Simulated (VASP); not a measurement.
The system is Al4B3Sb.

```
Al B Sb
1.0
     3.50910    0.00000    0.00000
     0.00000    3.50910    0.00000
     0.00000    0.00000    9.94434
Al B Sb
4 3 1
Direct
  0.00000 0.00000 0.24707
  0.50000 0.50000 0.00000
  0.00000 0.00000 0.75293
  0.50000 0.50000 0.50000
  0.50000 0.50000 0.75039
  0.00000 0.00000 0.50000
  0.50000 0.50000 0.24961
  0.00000 0.00000 0.00000
```

The cell was generated, and may not be a known phase.

| Property | Result |
| --- | --- |
| Program | VASP 6.6.1 |
| Task | relaxation of cell and atoms |
| Functional | PBE |
| Potentials or basis | VASP PAW PBE potentials, release 64 (Al, B, Sb) |
| Cutoff | 500 eV |
| k mesh | 5 × 5 × 2 |
| Occupations | gaussian, width 0.2 eV |
| Spin | no spin polarisation |

At the start: pressure 1.9 GPa; volume 15.31 Å³/atom.

Task: How do energy, volume and symmetry change on relaxing?

Result: Over 8 steps the energy falls by 176.5 meV/atom and the volume is 15.13 Å³/atom (-1.1 %); space group P4/mmm (No. 123, to 0.1 Å) before and after.

Step by step:
| step | energy change (eV) | largest force (eV/Å) | pressure (GPa) | volume (Å³) |
| --- | --- | --- | --- | --- |
| 1 | 0.0000 | 3.3626 | 1.91 | 122.45 |
| 2 | -0.8122 | 1.8336 | -2.64 | 125.72 |
| 3 | -1.1187 | 0.7969 | -4.99 | 128.71 |
| 4 | -1.1461 | 0.4067 | -5.52 | 129.86 |
| 5 | -1.2662 | 1.4713 | 2.89 | 118.91 |
| 6 | -1.3729 | 0.4923 | -1.05 | 122.95 |
| 7 | -1.4083 | 0.1264 | -0.27 | 121.61 |
| 8 | -1.4120 | 0.0391 | 0.12 | 121.05 |

Final structure:
```yaml
crystal:
  lattice:
    - [3.53915, 0.00000, 0.00000]
    - [0.00000, 3.53915, 0.00000]
    - [0.00000, 0.00000, 9.66382]
  atoms:
    - { symbol: Al, position: [0.00000, 0.00000, 0.28512] }
    - { symbol: Al, position: [0.50000, 0.50000, 0.00000] }
    - { symbol: Al, position: [0.00000, 0.00000, 0.71488] }
    - { symbol: Al, position: [0.50000, 0.50000, 0.50000] }
    - { symbol: B, position: [0.50000, 0.50000, 0.75135] }
    - { symbol: B, position: [0.00000, 0.00000, 0.50000] }
    - { symbol: B, position: [0.50000, 0.50000, 0.24865] }
    - { symbol: Sb, position: [0.00000, 0.00000, 0.00000] }
```

Caveat: the relaxation stopped at a loose force limit of 0.08 eV/Å, so its end isn't a converged minimum.

The PBE cell relaxation behind this (8 atoms in its input) took 2.8 min (wall time) on one MPI rank of Intel Xeon 8481C. Command: `mpirun -np 1 vasp_std > vasp.out`. The host was shared with other jobs, which can slow a run.
